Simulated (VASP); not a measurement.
**SrTiO3: single point with r2SCAN**

Crystal: SrTiO3.

```xyz
5
Lattice="3.8674 0.0000 0.0000 0.0000 3.8674 0.0000 0.0000 0.0000 3.8674" Properties=species:S:1:pos:R:3 pbc="T T T"
Sr    0.0000    0.0000    0.0000
Ti    1.9337    1.9337    1.9337
O     1.9337    0.0000    1.9337
O     1.9337    1.9337    0.0000
O     0.0000    1.9337    1.9337
```

- Program: VASP 6.6.1
- Task: single point
- Functional: r2SCAN
- Potentials or basis: VASP PAW PBE potentials, release 64 (Sr_sv, Ti_sv, O_h)
- Cutoff: 1480 eV
- k mesh: 6 × 6 × 6
- Occupations: gaussian, width 0.01 eV
- Spin: no spin polarisation

```json
{"Pressure": "7.1 GPa", "Band gap on the k mesh": "2.35 eV (least direct gap 2.71 eV)"}
```

Levels at points of the mesh, in eV from the valence-band top:
| k point | band 17 | band 18 | band 19 | band 20 | band 21 | band 22 | band 23 | band 24 |
| --- | --- | --- | --- | --- | --- | --- | --- | --- |
| (0.00, 0.00, 0.00) | -1.26 | -0.36 | -0.36 | -0.36 | 2.35 | 2.35 | 2.35 | 4.83 |
| (0.50, 0.00, 0.00) | -2.43 | -2.09 | -0.76 | -0.76 | 2.53 | 4.35 | 4.35 | 4.85 |
| (0.50, 0.50, 0.00) | -1.76 | -1.63 | -1.63 | -0.10 | 4.36 | 4.36 | 4.86 | 5.93 |
| (0.50, 0.50, 0.50) | -3.88 | 0.00 | 0.00 | 0.00 | 5.09 | 5.09 | 5.09 | 7.77 |

It took 11 min on 1 thread of AMD EPYC 7R43 64-Core Processor (Zen 3), with other jobs on the host, peak memory 0.46 GiB.

Caveat: the cell stands under pressure; the PAW data sets were made with another functional, which shifts forces and pressure a little. A k mesh can miss the band edges.
